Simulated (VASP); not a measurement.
Runs of VASP 6.6.1 on Zn. The structure is that of space group Im-3m (No. 229), or close to it. The cells are those of the table. 

```csv
cell,further INCAR settings,gap on the mesh (eV),pressure (GPa)
"a = 2.633 Å, angles 112.2, 109.0, 107.3°, 1 atom",ALGO = Fast; EDIFF = 1e-07; NBANDS = 12,none,2.1
"a = 2.624 Å, angles 110.3, 108.7, 109.5°, 1 atom",ALGO = Fast; EDIFF = 1e-06; NBANDS = 12,none,3.0
"a = 2.624 Å, angles 111.9, 108.7, 107.8°, 1 atom",ALGO = Fast; EDIFF = 1e-07; NBANDS = 12,none,(a)
"a = 2.633 Å, angles 111.4, 108.9, 108.1°, 1 atom",ALGO = Fast; EDIFF = 1e-07; NBANDS = 12,none,2.1
"a = 2.651 Å, angles 111.1, 109.5, 107.9°, 1 atom",ALGO = Fast; EDIFF = 1e-06; NBANDS = 12,none,(b)
"a = 2.642 Å, angles 110.8, 109.2, 108.4°, 1 atom",ALGO = Fast; EDIFF = 1e-06; NBANDS = 12,none,1.1
"a = 2.642 Å, angles 111.6, 109.2, 107.6°, 1 atom",ALGO = Fast; EDIFF = 1e-06; NBANDS = 12,none,1.2
```

Alike in all rows: task single point; level PBEsol; potentials or basis VASP PAW PBE potentials, release 64 (Zn); no spin polarisation; k mesh 20 × 20 × 20; cutoff (eV) 520; smearing gaussian 0.15 eV.

Task: Estimate the missing entries.

Result: (a) 3.1; (b) 0.3.

Caveats: the PAW data sets were made with another functional, which shifts forces and pressure a little; the cell stands under pressure (at least some runs).

A gap of «none» marks levels without a gap at the run's occupations.

Cost: 7 timed runs behind this (PBEsol single point) needed 1.9 to 2.4 min of wall time each (median 2 min), on one MPI rank of Intel Xeon Platinum 8259CL (Skylake/Cascade Lake). Launch command: `mpirun -np 1 vasp_std > vasp.out`. The hosts were shared, so the times are rough.
